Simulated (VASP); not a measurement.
# H4C in VASP: relaxation of the atoms with PBE+D3(BJ)

Aim: the relaxation of the atoms of H4C with PBE+D3(BJ).

All numbers are computed with VASP 6.6.1; they aren't measurements. Logs are shortened: lines on timing, memory, paths and dates and some standing lists are left out, and cuts for length are marked.

## Step 1: The cell of the first run

The cell holds a disordered packing, 40 atoms: a = 7.958 Å, b = 7.958 Å, c = 7.958 Å, α = 90.00°, β = 90.00°, γ = 90.00°.

## Step 2: Relaxation of the atoms, PBE+D3(BJ)

Input file INCAR:

```
SYSTEM = H4C
ALGO = Normal ; EDIFF = 1E-6
EDIFFG = -0.3 ; ENCUT = 520
GGA = PE ; IBRION = 2
ISIF = 2 ; ISMEAR = -1
IVDW = 12 ; LASPH = .TRUE.
LCHARG = .FALSE. ; LREAL = Auto
LWAVE = .FALSE. ; NELM = 60
NSW = 35 ; PREC = Accurate
SIGMA = 0.02
```

Input file KPOINTS:

```
k-points
0
G
  1 1 1
  0 0 0
```

Input file POSCAR:

```
H4C
1.0
    7.9581140000      0.0000000000      0.0000000000
    0.0000000000      7.9581140000      0.0000000000
    0.0000000000      0.0000000000      7.9581140000
C H
8 32
Direct
    0.8883609000      0.0223159000      0.1993914000
    0.1437420000      0.9297261000      0.8816758000
    0.4751186000      0.0356099000      0.5986837000
    0.5497540000      0.5902163000      0.6408116000
    0.3128307000      0.5494436000      0.0243740000
    0.1131539000      0.5535286000      0.6083558000
    0.7350180000      0.5082964000      0.2844991000
    0.2058094000      0.0987829000      0.3550505000
    0.9732536000      0.0763181000      0.1065182000
    0.7730051000     -0.0181452000      0.1377118000
    0.8587584000      0.1164238000      0.2943432000
    0.9484264000     -0.0853330000      0.2589924000
    0.1152843000      0.9394844000      1.0152549000
    0.0974109000      0.8101193000      0.8337582000
    0.2792302000      0.9368822000      0.8632325000
    0.0830423000      1.0324183000      0.8144575000
    0.4983427000      0.1632371000      0.6425056000
    0.5776609000     -0.0457859000      0.6387866000
    0.4671674000      0.0350246000      0.4619910000
    0.3573034000     -0.0100364000      0.6514514000
    0.6383371000      0.6850406000      0.6845129000
    0.4686825000      0.5522901000      0.7444334000
    0.6186279000      0.4813024000      0.5945234000
    0.4733684000      0.6422319000      0.5397767000
    0.3288470000      0.6781854000      0.0681629000
    0.2306460000      0.4818234000      0.1105228000
    0.4347911000      0.4873943000      0.0194757000
    0.2570388000      0.5503713000     -0.1006654000
    0.1918261000      0.6331876000      0.6871822000
    0.0345907000      0.4742137000      0.6876364000
    0.1925867000      0.4747390000      0.5294187000
    0.0336123000      0.6319743000      0.5291861000
    0.7235132000      0.3869636000      0.3469045000
    0.7142323000      0.6085404000      0.3754250000
    0.6418193000      0.5172528000      0.1845880000
    0.8605071000      0.5204286000      0.2310788000
    0.2997595000      0.1961769000      0.3759367000
    0.2477780000     -0.0181943000      0.4125259000
    0.1887078000      0.0799657000      0.2205072000
    0.0869924000      0.1371832000      0.4112321000
```

Potentials or basis: VASP PAW PBE potentials, release 64 (C, H).

The run is started by

```sh
> cat potpaw_PBE.64/C/POTCAR potpaw_PBE.64/H/POTCAR > POTCAR
> mpirun -np 1 vasp_gam > vasp.out
```

OUTCAR:

```text
SYSTEM = H4C
   EDIFF = 1E-6
   EDIFFG = -0.3
   ENCUT = 520
   GGA = PE
   IBRION = 2
   ISIF = 2
   ISMEAR = -1
   IVDW = 12
   LASPH = .TRUE.
   LREAL = Auto
   NELM = 60
   NSW = 35
   PREC = Accurate
 IVDW          = 12

 ion  position               nearest neighbor table
   1  0.888  0.022  0.199-  12 1.09  10 1.09   9 1.09  11 1.09
   2  0.144  0.930  0.882-  15 1.09  13 1.09  16 1.09  14 1.09
   3  0.475  0.036  0.599-  17 1.09  20 1.09  18 1.09  19 1.09
   4  0.550  0.590  0.641-  21 1.09  24 1.09  23 1.09  22 1.09
   5  0.313  0.549  0.024-  26 1.09  25 1.09  27 1.09  28 1.09
   6  0.113  0.554  0.608-  32 1.09  31 1.09  30 1.09  29 1.09
   7  0.735  0.508  0.284-  34 1.09  36 1.09  35 1.09  33 1.09
   8  0.206  0.099  0.355-  40 1.09  37 1.09  38 1.09  39 1.09
   9  0.973  0.076  0.107-   1 1.09
  10  0.773  0.982  0.138-   1 1.09
  11  0.859  0.116  0.294-   1 1.09
  12  0.948  0.915  0.259-   1 1.09
  13  0.115  0.939  0.015-   2 1.09
  14  0.097  0.810  0.834-   2 1.09
[... 24 lines left out ...]
  39  0.189  0.080  0.221-   8 1.09
  40  0.087  0.137  0.411-   8 1.09

  LATTYP: Found a simple cubic cell.
 ALAT       =     7.9581140000

  Lattice vectors:

 A1 = (   7.9581140000,   0.0000000000,   0.0000000000)
 A2 = (   0.0000000000,   7.9581140000,   0.0000000000)
 A3 = (   0.0000000000,   0.0000000000,   7.9581140000)

Analysis of symmetry for initial positions (statically):
=====================================================================
 Subroutine PRICEL returns:
 Original cell was already a primitive cell.

 Routine SETGRP: Setting up the symmetry group for a
 simple cubic supercell.

 Subroutine GETGRP returns: Found  1 space group operations
 (whereof  1 operations were pure point group operations)
 out of a pool of 48 trial point group operations.

The static configuration has the point symmetry C_1 .

Analysis of symmetry for dynamics (positions and initial velocities):
=====================================================================
 Subroutine PRICEL returns:
 Original cell was already a primitive cell.

 Routine SETGRP: Setting up the symmetry group for a
 simple cubic supercell.

 Subroutine GETGRP returns: Found  1 space group operations
 (whereof  1 operations were pure point group operations)
 out of a pool of 48 trial point group operations.

The dynamic configuration has the point symmetry C_1 .

 Subroutine INISYM returns: Found  1 space group operations
 (whereof  1 operations are pure point group operations),
 and found     1 'primitive' translations

----------------------------------------------------------------------------------------

                                     Primitive cell

  volume of cell :     503.9999

  direct lattice vectors                    reciprocal lattice vectors
     7.958114000  0.000000000  0.000000000     0.125657913  0.000000000  0.000000000
     0.000000000  7.958114000  0.000000000     0.000000000  0.125657913  0.000000000
     0.000000000  0.000000000  7.958114000     0.000000000  0.000000000  0.125657913

  length of vectors
     7.958114000  7.958114000  7.958114000     0.125657913  0.125657913  0.125657913

  position of ions in fractional coordinates (direct lattice)
     0.888360900  0.022315900  0.199391400
     0.143742000  0.929726100  0.881675800
     0.475118600  0.035609900  0.598683700
     0.549754000  0.590216300  0.640811600
     0.312830700  0.549443600  0.024374000
     0.113153900  0.553528600  0.608355800
[... 32 lines left out ...]
     0.188707800  0.079965700  0.220507200
     0.086992400  0.137183200  0.411232100

  ion indices of the primitive-cell ions
   primitive index   ion index
                 1           1
                 2           2
                 3           3
                 4           4
                 5           5
                 6           6
[... 32 lines left out ...]
                39          39
                40          40

----------------------------------------------------------------------------------------

 KPOINTS: k-points

Automatic generation of k-mesh.
 Grid dimensions read from file:
 generate k-points for:    1    1    1

 Generating k-lattice:

  Cartesian coordinates                     Fractional coordinates (reciprocal lattice)
     0.125657913  0.000000000  0.000000000     1.000000000  0.000000000  0.000000000
     0.000000000  0.125657913  0.000000000     0.000000000  1.000000000  0.000000000
     0.000000000  0.000000000  0.125657913     0.000000000  0.000000000  1.000000000

  Length of vectors
     0.125657913  0.125657913  0.125657913

  Shift w.r.t. Gamma in fractional coordinates (k-lattice)
     0.000000000  0.000000000  0.000000000

 Subroutine IBZKPT returns following result:
 ===========================================

 Found      1 irreducible k-points:

 Following reciprocal coordinates:
            Coordinates               Weight
  0.000000  0.000000  0.000000      1.000000
   k-points           NKPTS =      1   k-points in BZ     NKDIM =      1   number of bands    NBANDS=     53
   number of dos      NEDOS =    301   number of ions     NIONS =     40
   total plane-waves  NPLWV = 216000
   dimension x,y,z NGX =    60 NGY =   60 NGZ =   60
   dimension x,y,z NGXF=   120 NGYF=  120 NGZF=  120
   ions per type =               8  32
   NGX,Y,Z   is equivalent  to a cutoff of  12.53, 12.53, 12.53 a.u.
   NGXF,Y,Z  is equivalent  to a cutoff of  25.07, 25.07, 25.07 a.u.
 SYSTEM =  H4C
   PREC   = accura    normal or accurate (medium, high low for compatibility)
   ISTART =      0    job   : 0-new  1-cont  2-samecut
   ICHARG =      2    charge: 1-file 2-atom 10-const
   ISPIN  =      1    spin polarized calculation?
   LNONCOLLINEAR =      F non collinear calculations
   LSORBIT =      F    spin-orbit coupling
   LASPH  =      T    aspherical Exc in radial PAW
   ENCUT  =  520.0 eV  38.22 Ry    6.18 a.u.  14.80 14.80 14.80*2*pi/ulx,y,z
   NELM   =     60;   NELMIN=  2; NELMDL= -5     # of ELM steps
   EDIFF  = 0.1E-05   stopping-criterion for ELM
   LREAL  =      T    real-space projection
   EDIFFG = -.3E+00   stopping-criterion for IOM
   NSW    =     35    number of steps for IOM
   IBRION =      2    ionic relax: 0-MD 1-quasi-New 2-CG
   NFREE  =      1    steps in history (QN), initial steepest desc. (CG)
   ISIF   =      2    stress and relaxation
   ISYM   =      2    0-nonsym 1-usesym 2-fastsym
   POTIM  = 0.5000    time-step for ionic-motion
   TEBEG  =    0.0;   TEEND  =   0.0 temperature during run
   PSTRESS=    0.0 pullay stress
   NELECT =      64.0000    total number of electrons
   NUPDOWN=      -1.0000    fix difference up-down
   EMIN   =  10.00;   EMAX   =-10.00  energy-range for DOS
   EFERMI =   0.00;   METHOD = LEGACY
   ISMEAR =    -1;   SIGMA  =   0.02  broadening in eV -4-tet -1-fermi 0-gaus
   EFERMI_NEDOS =   21; number of points for ismear=-14 and -15
   IALGO  =     38    algorithm
   IMIX   =      4    mixing-type and parameters
     AMIX     =   0.40;   BMIX     =  1.00
     AMIX_MAG =   1.60;   BMIX_MAG =  1.00
  volume/ion in A,a.u.               =      12.60        85.03
  Fermi-wavevector in a.u.,A,eV,Ry     =   0.822858  1.554975  9.212431  0.677095
  Thomas-Fermi vector in A             =   1.934266
   LORBIT       =      0    0 simple, 1 ext, 2 COOP (PROOUT), +10 PAW based schemes
   GGA     = PE    functional components
   LHFCALC =     F    Hartree Fock is set to
   AEXX    =    0.0000 exact exchange contribution
   IVDW    =    12    specifies the selected vdW correction
   LEPSILON=     F    determine dielectric tensor
   LRPA    =     F    only Hartree local field effects (RPA)
 conjugate gradient relaxation of ions
 non-spin polarized calculation
  energy-cutoff  :      520.00
  volume of cell :      504.00
 maximum number of plane-waves:      6759
 NGX is ok and might be reduce to    60

--------------------------------------- Ionic step        1  -------------------------------------------

 number of electron      63.9999999 magnetization

 Free energy of the ion-electron system (eV)
  ---------------------------------------------------
  ext. energy  EPLUGINS =         0.00000000
  ---------------------------------------------------
  free energy    TOTEN  =      -191.07116522 eV

  energy without entropy =     -191.07116522  energy(sigma->0) =     -191.07116522

------------------------ aborting loop because EDIFF is reached ----------------------------------------

 Edisp (eV)   -1.07511

 E8    (eV) :    -0.2259

  FORCE on cell =-STRESS in cart. coord.  units (eV):
  Direction    XX          YY          ZZ          XY          YZ          ZX
  --------------------------------------------------------------------------------------
  -------------------------------------------------------------------------------------
  Total       7.14332     2.26217     5.30023    -0.40000     0.23509     1.19797
  in kB      22.70807     7.19126    16.84902    -1.27158     0.74735     3.80825
  external pressure =       15.58 kB  Pullay stress =        0.00 kB
[... 211 lines left out ...]
  FREE ENERGIE OF THE ION-ELECTRON SYSTEM (eV)
  ---------------------------------------------------
  free  energy   TOTEN  =      -192.1905377641 eV

  energy  without entropy=     -192.1905377641  energy(sigma->0) =     -192.19053776

[... ionic steps 4 to 21 ...]

--------------------------------------- Ionic step       22  -------------------------------------------

 number of electron      64.0000000 magnetization

------------------------ aborting loop because EDIFF is reached ----------------------------------------

 Edisp (eV)   -1.04539

 E8    (eV) :    -0.2172
[... 145 lines left out ...]
  energy  without entropy=     -193.0733112353  energy(sigma->0) =     -193.07331124

--------------------------------------- Ionic step       24  -------------------------------------------

 number of electron      63.9999999 magnetization

 Free energy of the ion-electron system (eV)
  ---------------------------------------------------
  ext. energy  EPLUGINS =         0.00000000
  ---------------------------------------------------
  free energy    TOTEN  =      -192.03643153 eV

  energy without entropy =     -192.03643153  energy(sigma->0) =     -192.03643153

 E-fermi :  -6.1447     XC(G=0):  -5.4974

 val. band max:       -6.6931495903   @ k =   0.0000   0.0000   0.0000
 cond. band min:       0.5279730580   @ k =   0.0000   0.0000   0.0000
 fundamental gap:      7.2211226483
 Fermi energy:        -6.1447479082

 k-point     1 :       0.0000    0.0000    0.0000
  band No.  band energies     occupation
      1     -15.2860      2.00000
      2     -15.0711      2.00000
      3     -14.9701      2.00000
      4     -14.9388      2.00000
      5     -14.9202      2.00000
      6     -14.8628      2.00000
[... 36 lines left out ...]
     43       3.8912      0.00000
     44       4.0413      0.00000
 [bands above 44 left out]

------------------------ aborting loop because EDIFF is reached ----------------------------------------

 Edisp (eV)   -1.04446

 E8    (eV) :    -0.2169

  FORCE on cell =-STRESS in cart. coord.  units (eV):
  Direction    XX          YY          ZZ          XY          YZ          ZX
  --------------------------------------------------------------------------------------
  -------------------------------------------------------------------------------------
  Total       0.10040    -0.25113     0.10839    -0.04125     0.05280    -0.15675
  in kB       0.31916    -0.79832     0.34456    -0.13112     0.16785    -0.49829
  external pressure =       -0.04 kB  Pullay stress =        0.00 kB
[... 55 lines left out ...]
  FREE ENERGIE OF THE ION-ELECTRON SYSTEM (eV)
  ---------------------------------------------------
  free  energy   TOTEN  =      -193.0808963176 eV

  energy  without entropy=     -193.0808963176  energy(sigma->0) =     -193.08089632

 reached required accuracy - stopping structural energy minimisation
```

Run time: 9.4 min. Hardware: 1 thread of Intel Xeon Platinum 8488C (Sapphire Rapids), shared host; peak memory 0.51 GiB.

What came out:

| Property | Result |
| --- | --- |
| Free energy | -193.0809 eV |
| Energy gained by relaxing | 23.4 meV/atom |
| Ionic steps | 24 |
| Pressure after relaxing | 0.0 GPa |
| Largest force after relaxing | 0.233 eV/Å |
| Band gap on the k mesh | 7.22 eV |
| Dispersion energy per atom | -0.026 eV |

Forces in eV/Å, atoms in the order of the input:
```
C   -0.064  0.223  0.008
C    0.041 -0.062 -0.048
C    0.069  0.081 -0.116
C    0.090 -0.037 -0.016
C   -0.030 -0.034  0.047
C   -0.007 -0.013 -0.037
C    0.065  0.027 -0.053
C    0.008  0.017  0.073
H   -0.109 -0.057  0.065
H    0.037 -0.032  0.003
H    0.054 -0.100 -0.136
H   -0.030 -0.073 -0.004
H   -0.007 -0.007  0.017
H   -0.027  0.128  0.051
H   -0.109  0.032  0.042
H    0.029 -0.015 -0.010
H   -0.063 -0.196 -0.017
H   -0.054  0.082 -0.045
H    0.005 -0.004  0.173
H    0.136  0.100  0.038
H   -0.042 -0.083 -0.019
H    0.032  0.020 -0.011
H   -0.036  0.089  0.052
H    0.051 -0.013  0.046
H    0.015 -0.043 -0.006
H    0.013  0.007  0.002
H   -0.053 -0.010  0.013
H   -0.028 -0.011  0.061
H   -0.016 -0.023 -0.073
H   -0.011 -0.007 -0.044
H   -0.031 -0.003  0.019
H    0.004 -0.020  0.025
H    0.005  0.006 -0.015
H    0.025 -0.011 -0.050
H    0.021 -0.003  0.028
H   -0.021 -0.003  0.027
H   -0.092  0.015 -0.057
H   -0.056  0.028 -0.041
H    0.062  0.027  0.000
H    0.125 -0.022  0.007
```

Stress tensor (GPa, compression positive):
```
 0.03 -0.01 -0.05
-0.01 -0.08  0.02
-0.05  0.02  0.03
```

The path:
| step | energy change (eV) | largest force (eV/Å) | pressure (GPa) |
| --- | --- | --- | --- |
| 1 | 0.0000 | 0.6114 | 1.56 |
| 2 | -0.0434 | 0.6760 | 1.03 |
| 3 | -0.0443 | 0.6256 | 1.09 |
| 4 | -0.0784 | 0.4489 | 0.91 |
| 5 | -0.1336 | 0.3737 | 0.39 |
| 6 | -0.1368 | 0.4261 | 0.23 |
| 7 | -0.1822 | 0.4377 | 0.39 |
| 8 | -0.2679 | 0.5375 | 0.84 |
| 9 | -0.2204 | 1.3526 | 1.76 |
| 10 | -0.2838 | 0.7680 | 1.15 |
| 11 | -0.3351 | 0.5889 | 1.18 |
| 12 | -0.3960 | 1.3285 | 1.25 |
| 13 | -0.4297 | 1.2648 | 1.19 |
| 14 | -0.5222 | 1.0633 | 1.00 |
| 15 | -0.6699 | 0.7140 | 0.59 |
| 16 | -0.8041 | 0.8479 | -0.32 |
| 17 | -0.8458 | 0.4396 | -0.16 |
| 18 | -0.8523 | 0.7894 | -0.06 |
| 19 | -0.8813 | 0.5578 | 0.29 |
| 20 | -0.8926 | 0.4017 | 0.69 |
| 21 | -0.9097 | 0.4297 | 0.58 |
| 22 | -0.9115 | 0.6133 | 0.53 |
| 23 | -0.9270 | 0.3768 | 0.30 |
| 24 | -0.9346 | 0.2325 | 0.00 |

Final structure:
```xyz
40
Lattice="7.9581 0.0000 0.0000 0.0000 7.9581 0.0000 0.0000 0.0000 7.9581" Properties=species:S:1:pos:R:3 pbc="T T T"
C     6.5311    0.1588    1.5569
C     1.1705    7.3453    6.9909
C     4.2575    0.3021    4.9284
C     4.4387    4.6661    5.2027
C     2.4578    4.2905    0.3747
C     0.7913    4.3548    4.6763
C     5.9719    4.0522    2.1302
C     1.6251    1.0001    2.7371
H     7.0790    0.7978    0.8514
H     5.6469    7.6950    1.0644
H     6.2157    0.7654    2.4188
H     7.1932    7.3176    1.9005
H     0.9722    7.3076    0.1070
H     0.7189    6.4680    6.5115
H     2.2544    7.3262    6.8190
H     0.7408    0.3039    6.5683
H     4.2414    1.3622    5.2202
H     4.9598    7.7077    5.5664
H     4.5732    0.2203    3.8774
H     3.2540    7.8261    5.0203
H     5.1991    5.3919    5.5160
H     3.7619    4.4612    6.0362
H     4.9286    3.7369    4.8883
H     3.8681    5.0759    4.3610
H     2.6454    5.3290    0.6718
H     1.8428    3.7953    1.1354
H     3.4099    3.7573    0.2754
H     1.9347    4.2776    7.3710
H     1.4593    5.0356    5.2120
H     0.2020    3.7805    5.4014
H     1.3892    3.6717    4.0634
H     0.1182    4.9306    4.0315
H     5.8399    3.1277    2.7012
H     5.8749    4.9090    2.8050
H     5.2033    4.1150    1.3530
H     6.9643    4.0559    1.6626
H     2.4871    1.5845    3.0825
H     1.7602    7.9178    3.0593
H     1.5554    1.0393    1.6452
H     0.6969    1.3999    3.1667
```

Levels at points of the mesh, in eV from the valence-band top:
```csv
k point,band 29,band 30,band 31,band 32,band 33,band 34,band 35,band 36
"(0.00, 0.00, 0.00)",-0.11,-0.09,-0.06,0.00,7.22,9.17,9.27,9.39
```

Caveat: the k points lie up to 0.79 Å⁻¹ apart; the relaxation stopped at a loose force limit of 0.3 eV/Å, so its end isn't a converged minimum.
